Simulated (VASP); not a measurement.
Runs of VASP 6.6.1 on ZrO2. It takes space group P2_1/c (No. 14, monoclinic). The conventional cell has a = 5.189 Å, b = 5.242 Å, c = 5.379 Å, α = 90.00°, β = 99.67°, γ = 90.00°. Within 2.7 Å of Zr (site symmetry 1) lie 7 O at 2.06 to 2.30 Å. O (site symmetry 1) has 3 Zr at 2.06 to 2.17 Å and 9 O at 2.57 to 3.02 Å within 3.1 Å. Within 3.1 Å of O (site symmetry 1) lie 4 Zr at 2.17 to 2.30 Å and 8 O at 2.57 to 3.02 Å. 

```tsv
level	k mesh	cutoff (eV)	smearing	gap on the mesh (eV)	pressure (GPa)	largest force (eV/Å)
r2SCAN	2 × 2 × 2	660	fermi-dirac 0.01 eV	4.13	(b)	0.06
PBE	4 × 4 × 4, shifted	600	fermi-dirac 0.01 eV	3.81	0.1	0.02
PBE	2 × 2 × 2	600	gaussian 0.01 eV	3.64	(a)	0.01
PBE	4 × 4 × 4	600	fermi-dirac 0.01 eV	3.65	0.1	0.02
```

Alike in all rows: task single point; potentials or basis VASP PAW PBE potentials, release 64 (Zr_sv, O); no spin polarisation; cell as given.

**Question.** Fill in the values left out.

**Answer.** (a) 0.2; (b) -3.4.

Caveats: some runs use coarse meshes; the PAW data sets were made with another functional, which shifts forces and pressure a little (at least some runs); a shifted mesh leaves out Γ, where band edges can lie (at least some runs).

A k mesh can miss the band edges, and the runs leave out spin-orbit coupling on Zr.

Wall-clock times with 12 atoms in the input: PBE single point (3 runs), 2.5 to 10 min each; r2SCAN single point, 10 min. They ran on one MPI rank of virtual AMD Turin. Launch command: `mpirun -np 1 vasp_std > vasp.out`. Each time covers all that its run computed. The hosts were shared with other jobs, which can slow a run.
